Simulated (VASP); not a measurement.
# Si4Sn (R-3m) in VASP: notebook

Runs on Si4Sn. Level: PBE. Tasks: single point, relaxation of cell and atoms.

Program: VASP 6.6.1. These are calculated values, not measurements. Logs are shortened: lines on timing, memory, paths and dates and some standing lists are left out, and cuts for length are marked.

## Step 1: The cell of the first run

Symmetry: R-3m, No. 166, trigonal system. The conventional cell has a = 5.278 Å, b = 5.278 Å, c = 14.044 Å, α = 90.00°, β = 90.00°, γ = 120.00°. Within 3.5 Å of Si (site symmetry 2/m) lie 6 Si at 2.64 Å and 2 Sn at 2.79 Å. Si (site symmetry -3m) has 6 Si at 2.64 Å within 3.5 Å. Sn (site symmetry -3m) has 12 Si at 2.79 to 3.84 Å within 3.9 Å.

The cell was generated, and may not be a known phase.

## Step 2: Single point, PBE

INCAR

```
SYSTEM = Si4Sn
PREC = Accurate
ENCUT = 500
EDIFF = 1E-6
ISMEAR = 0
SIGMA = 0.2
LREAL = .FALSE.
LASPH = .TRUE.
NELM = 120
ALGO = Normal
ISIF = 2
LWAVE = .FALSE.
LCHARG = .FALSE.
GGA = PE
NBANDS = 23
GGA_COMPAT = .FALSE.
```

KPOINTS

```
regular mesh
0
G
  4 4 4
  0 0 0
```

POSCAR

```
Si4Sn
1.0
    2.6389184796      1.5235802945      4.6813403287
   -2.6389184796      1.5235802945      4.6813403287
    0.0000000000     -3.0471605891      4.6813403287
Si Sn
4 1
Direct
    0.5000000000      0.5000000000      0.0000000000
    0.0000000000      0.5000000000      0.5000000000
    0.5000000000      0.0000000000      0.5000000000
    0.0000000000      0.0000000000      0.0000000000
    0.5000000000      0.5000000000      0.5000000000
```

Potentials or basis: VASP PAW PBE potentials, release 64 (Si, Sn_d).

Command:

```sh
cat potpaw_PBE.64/Si/POTCAR potpaw_PBE.64/Sn_d/POTCAR > POTCAR
mpirun -np 1 vasp_std > vasp.out
```

OUTCAR:

```text
SYSTEM = Si4Sn
   PREC = Accurate
   ENCUT = 500
   EDIFF = 1E-6
   ISMEAR = 0
   LREAL = .FALSE.
   LASPH = .TRUE.
   NELM = 120
   ISIF = 2
   GGA = PE

 ion  position               nearest neighbor table
   1  0.500  0.500  0.000-   2 2.64   3 2.64   3 2.64   2 2.64   4 2.64   4 2.64   5 2.79   5 2.79

   2  0.000  0.500  0.500-   1 2.64   4 2.64   4 2.64   1 2.64   3 2.64   3 2.64   5 2.79   5 2.79

   3  0.500  0.000  0.500-   1 2.64   4 2.64   1 2.64   4 2.64   2 2.64   2 2.64   5 2.79   5 2.79

   4  0.000  0.000  0.000-   2 2.64   3 2.64   2 2.64   3 2.64   1 2.64   1 2.64
   5  0.500  0.500  0.500-   2 2.79   3 2.79   3 2.79   2 2.79   1 2.79   1 2.79

  LATTYP: Found a trigonal (rhomboedric) cell.
 ALAT       =     5.5857080956
 COS(alpha) =     0.5535986779

  Lattice vectors:

 A1 = (   2.6389184796,   1.5235802945,   4.6813403287)
 A2 = (  -2.6389184796,   1.5235802945,   4.6813403287)
 A3 = (   0.0000000000,  -3.0471605891,   4.6813403287)

Analysis of symmetry for initial positions (statically):
=====================================================================
 Subroutine PRICEL returns:
 Original cell was already a primitive cell.

 Routine SETGRP: Setting up the symmetry group for a
 trigonal (rhombohedral) supercell.

 Subroutine GETGRP returns: Found 12 space group operations
 (whereof 12 operations were pure point group operations)
 out of a pool of 12 trial point group operations.

The static configuration has the point symmetry D_3d.

Analysis of symmetry for dynamics (positions and initial velocities):
=====================================================================
 Subroutine PRICEL returns:
 Original cell was already a primitive cell.

 Routine SETGRP: Setting up the symmetry group for a
 trigonal (rhombohedral) supercell.

 Subroutine GETGRP returns: Found 12 space group operations
 (whereof 12 operations were pure point group operations)
 out of a pool of 12 trial point group operations.

The dynamic configuration has the point symmetry D_3d.

 Subroutine INISYM returns: Found 12 space group operations
 (whereof 12 operations are pure point group operations),
 and found     1 'primitive' translations

----------------------------------------------------------------------------------------

                                     Primitive cell

  volume of cell :     112.9309

  direct lattice vectors                    reciprocal lattice vectors
     2.638918480  1.523580295  4.681340329     0.189471560  0.109391456  0.071204679
    -2.638918480  1.523580295  4.681340329    -0.189471560  0.109391456  0.071204679
     0.000000000 -3.047160589  4.681340329     0.000000000 -0.218782912  0.071204679

  length of vectors
     5.585708096  5.585708096  5.585708096     0.230078397  0.230078397  0.230078397

  position of ions in fractional coordinates (direct lattice)
     0.500000000  0.500000000  0.000000000
     0.000000000  0.500000000  0.500000000
     0.500000000  0.000000000  0.500000000
     0.000000000  0.000000000  0.000000000
     0.500000000  0.500000000  0.500000000

  ion indices of the primitive-cell ions
   primitive index   ion index
                 1           1
                 2           2
                 3           3
                 4           4
                 5           5

----------------------------------------------------------------------------------------

 KPOINTS: regular mesh

Automatic generation of k-mesh.
 Grid dimensions read from file:
 generate k-points for:    4    4    4

 Generating k-lattice:

  Cartesian coordinates                     Fractional coordinates (reciprocal lattice)
     0.047367890  0.027347864  0.017801170     0.250000000  0.000000000  0.000000000
    -0.047367890  0.027347864  0.017801170     0.000000000  0.250000000  0.000000000
     0.000000000 -0.054695728  0.017801170     0.000000000  0.000000000  0.250000000

  Length of vectors
     0.057519599  0.057519599  0.057519599

  Shift w.r.t. Gamma in fractional coordinates (k-lattice)
     0.000000000  0.000000000  0.000000000

 Subroutine IBZKPT returns following result:
 ===========================================

 Found     13 irreducible k-points:

 Following reciprocal coordinates:
            Coordinates               Weight
  0.000000  0.000000  0.000000      1.000000
  0.250000  0.000000  0.000000      6.000000
  0.500000  0.000000  0.000000      3.000000
  0.250000  0.250000  0.000000      6.000000
  0.500000  0.250000  0.000000     12.000000
 -0.250000  0.250000  0.000000      6.000000
  0.500000  0.500000  0.000000      3.000000
  0.250000  0.250000  0.250000      2.000000
  0.500000  0.250000  0.250000      6.000000
 -0.250000  0.250000  0.250000      6.000000
  0.500000  0.500000  0.250000      6.000000
 -0.250000  0.500000  0.250000      6.000000
  0.500000  0.500000  0.500000      1.000000
   k-points           NKPTS =     13   k-points in BZ     NKDIM =     13   number of bands    NBANDS=     23
   number of dos      NEDOS =    301   number of ions     NIONS =      5
   total plane-waves  NPLWV =  74088
   dimension x,y,z NGX =    42 NGY =   42 NGZ =   42
   dimension x,y,z NGXF=    84 NGYF=   84 NGZF=   84
   ions per type =               4   1
   NGX,Y,Z   is equivalent  to a cutoff of  12.50, 12.50, 12.50 a.u.
   NGXF,Y,Z  is equivalent  to a cutoff of  25.00, 25.00, 25.00 a.u.
 SYSTEM =  Si4Sn
   PREC   = accura    normal or accurate (medium, high low for compatibility)
   ISTART =      0    job   : 0-new  1-cont  2-samecut
   ICHARG =      2    charge: 1-file 2-atom 10-const
   ISPIN  =      1    spin polarized calculation?
   LNONCOLLINEAR =      F non collinear calculations
   LSORBIT =      F    spin-orbit coupling
   LASPH  =      T    aspherical Exc in radial PAW
   ENCUT  =  500.0 eV  36.75 Ry    6.06 a.u.  10.18 10.18 10.18*2*pi/ulx,y,z
   NELM   =    120;   NELMIN=  2; NELMDL= -5     # of ELM steps
   EDIFF  = 0.1E-05   stopping-criterion for ELM
   LREAL  =      F    real-space projection
   EDIFFG = 0.1E-04   stopping-criterion for IOM
   NSW    =      0    number of steps for IOM
   IBRION =     -1    ionic relax: 0-MD 1-quasi-New 2-CG
   NFREE  =      0    steps in history (QN), initial steepest desc. (CG)
   ISIF   =      2    stress and relaxation
   ISYM   =      2    0-nonsym 1-usesym 2-fastsym
   POTIM  = 0.5000    time-step for ionic-motion
   TEBEG  =    0.0;   TEEND  =   0.0 temperature during run
   PSTRESS=    0.0 pullay stress
   NELECT =      30.0000    total number of electrons
   NUPDOWN=      -1.0000    fix difference up-down
   EMIN   =  10.00;   EMAX   =-10.00  energy-range for DOS
   EFERMI =   0.00;   METHOD = LEGACY
   ISMEAR =     0;   SIGMA  =   0.20  broadening in eV -4-tet -1-fermi 0-gaus
   EFERMI_NEDOS =   21; number of points for ismear=-14 and -15
   IALGO  =     38    algorithm
   IMIX   =      4    mixing-type and parameters
     AMIX     =   0.40;   BMIX     =  1.00
     AMIX_MAG =   1.60;   BMIX_MAG =  1.00
  volume/ion in A,a.u.               =      22.59       152.42
  Fermi-wavevector in a.u.,A,eV,Ry     =   1.052392  1.988733 15.068854  1.107530
  Thomas-Fermi vector in A             =   2.187473
   LORBIT       =      0    0 simple, 1 ext, 2 COOP (PROOUT), +10 PAW based schemes
   GGA     = PE    functional components
   LHFCALC =     F    Hartree Fock is set to
   AEXX    =    0.0000 exact exchange contribution
   IVDW    =     0    specifies the selected vdW correction
   LEPSILON=     F    determine dielectric tensor
   LRPA    =     F    only Hartree local field effects (RPA)
 non-spin polarized calculation
 Gauss-broadening in eV      SIGMA  =   0.20
  energy-cutoff  :      500.00
  volume of cell :      112.93
 maximum number of plane-waves:      2922
 NGX is ok and might be reduce to    42

 number of electron      29.9999999 magnetization

 Free energy of the ion-electron system (eV)
  ---------------------------------------------------
  ext. energy  EPLUGINS =         0.00000000
  ---------------------------------------------------
  free energy    TOTEN  =       -22.04223096 eV

  energy without entropy =      -21.98526343  energy(sigma->0) =      -22.01374720

 E-fermi :   5.9665     XC(G=0):  -9.3798

 val. band max:        5.8553766483   @ k =   0.5000   0.0000   0.0000
 cond. band min:       5.9867469349   @ k =  -0.2500   0.2500   0.2500
 fundamental gap:      0.1313702865
 Fermi energy:         5.9664865473

 k-point     1 :       0.0000    0.0000    0.0000
  band No.  band energies     occupation
      1     -15.4562      2.00000
      2     -15.4467      2.00000
      3     -15.4467      2.00000
      4     -15.4113      2.00000
      5     -15.4113      2.00000
      6      -6.4477      2.00000
[... 15 lines left out ...]
     22      12.3612      0.00000
     23      12.6984      0.00000

 k-point     2 :       0.2500    0.0000    0.0000
  band No.  band energies     occupation
      1     -15.4555      2.00000
      2     -15.4468      2.00000
      3     -15.4460      2.00000
      4     -15.4113      2.00000
      5     -15.4109      2.00000
      6      -6.0121      2.00000
[... 15 lines left out ...]
     22      10.6876      0.00000
     23      11.4931      0.00000

 k-point     3 :       0.5000    0.0000    0.0000
  band No.  band energies     occupation
      1     -15.4549      2.00000
      2     -15.4470      2.00000
      3     -15.4451      2.00000
      4     -15.4113      2.00000
      5     -15.4106      2.00000
      6      -5.0056      2.00000
[... 15 lines left out ...]
     22      12.5057      0.00000
     23      12.8917      0.00000
[... 209 lines left out ...]
 k-point    12 :      -0.2500    0.5000    0.2500
  band No.  band energies     occupation
      1     -15.4534      2.00000
      2     -15.4462      2.00000
      3     -15.4445      2.00000
      4     -15.4113      2.00000
      5     -15.4108      2.00000
      6      -4.7011      2.00000
[... 15 lines left out ...]
     22      10.8763      0.00000
     23      10.8793      0.00000

 k-point    13 :       0.5000    0.5000    0.5000
  band No.  band energies     occupation
      1     -15.4524      2.00000
      2     -15.4441      2.00000
      3     -15.4441      2.00000
      4     -15.4116      2.00000
      5     -15.4116      2.00000
      6      -5.9870      2.00000
[... 15 lines left out ...]
     22      12.0738      0.00000
     23      12.0738      0.00000

------------------------ aborting loop because EDIFF is reached ----------------------------------------

  FORCE on cell =-STRESS in cart. coord.  units (eV):
  Direction    XX          YY          ZZ          XY          YZ          ZX
  --------------------------------------------------------------------------------------
  -------------------------------------------------------------------------------------
  Total        0.0275705      0.0275705      0.1145826      0.0000000     -0.0000000      0.0000000
  in kB        0.3911488      0.3911488      1.6256105      0.0000000     -0.0000000      0.0000000
  external PRESSURE =       0.8026360 kB  Pullay stress =       0.0000000 kB

 VOLUME and BASIS-vectors are now :
 -----------------------------------------------------------------------------
  energy-cutoff  :      500.00
  volume of cell :      112.93
      direct lattice vectors                 reciprocal lattice vectors
     2.638918480  1.523580295  4.681340329     0.189471560  0.109391456  0.071204679
    -2.638918480  1.523580295  4.681340329    -0.189471560  0.109391456  0.071204679
     0.000000000 -3.047160589  4.681340329     0.000000000 -0.218782912  0.071204679

 POSITION                                       TOTAL-FORCE (eV/Angst)
 -----------------------------------------------------------------------------------
      0.00000      1.52358      4.68134        -0.000000      0.000000     -0.000000
     -1.31946     -0.76179      4.68134         0.000000      0.000000     -0.000000
      1.31946     -0.76179      4.68134        -0.000000     -0.000000      0.000000
      0.00000      0.00000      0.00000        -0.000000      0.000000      0.000000
      0.00000     -0.00000      7.02201        -0.000000      0.000000     -0.000000
 -----------------------------------------------------------------------------------
    total drift:                                0.000000      0.000000     -0.000000

  FREE ENERGIE OF THE ION-ELECTRON SYSTEM (eV)
  ---------------------------------------------------
  free  energy   TOTEN  =       -22.0422309573 eV

  energy  without entropy=      -21.9852634340  energy(sigma->0) =      -22.01374720
```

Run time: 35 s. Hardware: 1 thread of Intel Xeon (Emerald Rapids), shared host; peak memory 0.25 GiB.

What came out:

```yaml
Free_energy: -22.0422 eV
Pressure: 0.1 GPa
Band_gap_on_the_k_mesh: zero (bands 15 and 16 overlap by 2.36 eV)
```

Caveat: the k points lie up to 0.36 Å⁻¹ apart, too coarse for converged energies and pressures of a metal; spin-orbit coupling is left out, which moves the levels of the heavy elements.

(Part 1 of 2 ends here.)

The gap in the log of VASP goes by the Fermi energy; the results here count the filled bands.